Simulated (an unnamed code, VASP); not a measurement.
## P in VASP and in the unnamed code

```xyz
4
Lattice="3.3822 0.0000 0.0000 0.0000 35.9027 0.0000 0.0000 0.0000 4.4931" Properties=species:S:1:pos:R:3 pbc="T T T"
P     0.0000   34.8350    2.6606
P     0.0000    1.0677    1.8325
P     1.6911    1.0677    0.4140
P     1.6911   34.8350    4.0791
```

Change from the starting cell: strain +0.030 along x and y, -0.030 along z, atoms carried along.

Alike in both runs: task single point; functional r2SCAN; k mesh 8 × 1 × 6; occupations gaussian, width 0.05 eV; no spin polarisation.

|  | VASP | unnamed code |
| --- | --- | --- |
| version | VASP 6.6.1 | unnamed code |
| potentials or method | VASP PAW PBE potentials, release 64 (P) | scalar-relativistic, plane waves, PAW |
| plane-wave cutoff (eV) | 520 | 500 |
| valence electrons in the cell | 20 | 20 |

|  | VASP | unnamed code | unnamed code less VASP |
| --- | --- | --- | --- |
| gap on the k mesh at the Fermi level (eV) | 0.81 | 0.79 | -0.022 |
| least direct gap on the mesh (eV) | 0.81 | 0.79 | -0.022 |
| rms of the force components (eV/Å) | 0.331 | 0.346 | +0.0146 |

VASP's potentials were made for PBE, not for r2SCAN. Atom by atom the forces differ by 0.053 eV/Å (rms over components).

Time and hardware:

|  | VASP | unnamed code |
| --- | --- | --- |
| wall time | not given | 64 s |
| run on | 1 core | 1 thread |
| processor | Intel Xeon 6975P-C (Granite Rapids) | Intel Xeon at 2.5 GHz (Skylake/Cascade Lake) |
| launch command | `mpirun -np 1 vasp_std > vasp.out` | `dft run input.yaml --threads 1 --pin off --max-ram 2560MiB --backend cpu --events-out ev --progress --plain --runs-dir out` |

Each time is that of a single run on a host shared with other jobs, which can slow it. A time includes anything else that the run computed. The unnamed code was a development build. These times show the scale of the cost.
